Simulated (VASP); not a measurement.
# ZnO: single point with PBE+D3(BJ)

The system is ZnO.

```
CELL_PARAMETERS angstrom
3.24931 0.00000 0.00000
-1.62465 2.81398 0.00000
0.00000 0.00000 5.20571
ATOMIC_POSITIONS crystal
Zn 0.33333 0.66667 0.50000
Zn 0.66667 0.33333 0.00000
O 0.66667 0.33333 0.37901
O 0.33333 0.66667 0.87901
```

```
Program                : VASP 6.6.1
Task                   : single point
Functional             : PBE
Dispersion             : D3(BJ)
Potentials or basis    : VASP PAW PBE potentials, release 64 (Zn, O)
Cutoff                 : 600 eV
k mesh                 : 5 × 5 × 3
Occupations            : gaussian, width 0.01 eV
Spin                   : no spin polarisation
Dipole correction      : no
Further INCAR settings : ALGO = Normal; EDIFF = 1e-06; NBANDS = 26
```

```json
{"Pressure": "2.7 GPa", "Largest force": "0.072 eV/Å", "Band gap on the k mesh": "0.79 eV", "Dispersion energy per atom": "-0.224 eV"}
```

Forces on the atoms (eV/Å):
```
Zn   0.000  0.000 -0.072
Zn   0.000  0.000 -0.072
O    0.000  0.000  0.072
O    0.000  0.000  0.072
```

Stress tensor (GPa, compression positive):
```
2.15 0.00 0.00
0.00 2.15 0.00
0.00 0.00 3.89
```

Levels at points of the mesh, in eV from the valence-band top:
```csv
k point,band 14,band 15,band 16,band 17,band 18,band 19,band 20,band 21,band 22,band 23
"(0.00, 0.00, 0.00)",-0.81,-0.81,-0.07,0.00,0.00,0.79,5.21,8.26,12.85,12.85
```

It took 15 s on 1 thread of Intel Xeon 8481C, on a shared host, peak memory 0.18 GiB.

Caveat: the k points lie up to 0.45 Å⁻¹ apart; three body term missing; semilocal functionals underestimate gaps, and a narrow one can read as zero. PBE gaps usually lie below the measured ones, often by a third to a half.
